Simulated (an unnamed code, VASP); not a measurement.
Hf in VASP and in the unnamed code

Contents of POSCAR:

```
Hf
1.0
   -1.7485563976      1.7485563976      1.9234120374
    1.7485563976     -1.7485563976      1.9234120374
    1.7485563976      1.7485563976     -1.9234120374
Hf
1
Direct
    0.0000000000      0.0000000000      0.0000000000
```

Contents of INCAR.step1:

```
SYSTEM = Hf
ALGO = Normal
EDIFF = 1E-4
ENCUT = 520
GGA = PE
ISMEAR = 0
LASPH = .True.
LCHARG = .False.
LREAL = .False.
LWAVE = .True.
NBANDS = 11
NELM = 100
PREC = Accurate
SIGMA = 0.15
```

Contents of INCAR.step2:

```
SYSTEM = Hf
ALGO = Normal
EDIFF = 1E-7
ENCUT = 520
ISIF = 2
ISMEAR = 0
ISTART = 1
LASPH = .True.
LCHARG = .False.
LMIXTAU = .True.
LREAL = .False.
LWAVE = .False.
METAGGA = R2SCAN
NBANDS = 11
NELM = 100
PREC = Accurate
SIGMA = 0.15
```

Contents of KPOINTS:

```
k-points
0
Gamma
  20 20 20
  0 0 0
```

Input for the unnamed code:

```yaml
crystal:
  lattice:
    - [-1.7485563976, 1.7485563976, 1.9234120374]
    - [1.7485563976, -1.7485563976, 1.9234120374]
    - [1.7485563976, 1.7485563976, -1.9234120374]
  atoms:
    - { symbol: Hf, position: [0.0, 0.0, 0.0] }
basis:
  ecutwfc: 500
kpoints:
  mp_grid: { grid: [20, 20, 20] }
hamiltonian:
  xc: r2scan
scf:
  occupations: { method: gaussian, width: 0.15 }
output:
  forces: true
  stress: true
  eigenvalues: true
```

Alike in both runs: task single point; functional r2SCAN; k mesh 20 × 20 × 20; occupations gaussian, width 0.15 eV; no spin polarisation.

```csv
,VASP,unnamed code
version,VASP 6.6.1,unnamed code
potentials or method,"VASP PAW PBE potentials, release 64 (Hf_pv)","scalar-relativistic, plane waves, PAW"
plane-wave cutoff (eV),520,500
valence electrons in the cell,10,26
```

```tsv
	VASP	unnamed code	unnamed code less VASP
gap on the k mesh at the Fermi level (eV)	none	none	-
pressure (GPa)	-5.5	-5.0	+0.48
traceless stress, the component that is largest in VASP (GPa)	3.47	3.37	-0.095
```

VASP's potentials were made for PBE, not for r2SCAN. A gap of «none» marks a metal or a gap that the smearing closes. VASP's potentials hold 10 valence electrons a cell and the unnamed code's 26, so a difference there can come from the potentials and not from the codes.

Neither program's run includes spin-orbit coupling.

Time and hardware:

|  | VASP | unnamed code |
| --- | --- | --- |
| wall time | not given | 26 s |
| run on | 1 core | 1 thread |
| processor | Intel Xeon 6975P-C (Granite Rapids) | Arm Neoverse V2 |
| launch command | `mpirun -np 1 vasp_std > vasp.out` | `dft run input.yaml --threads 1 --pin off --max-ram 2560MiB --backend cpu --events-out ev --progress --plain --runs-dir out` |

Each time is that of a single run on a host shared with other jobs, which can slow it. A run may also have computed things that aren't shown. The unnamed code was a development build. These times show the scale of the cost.
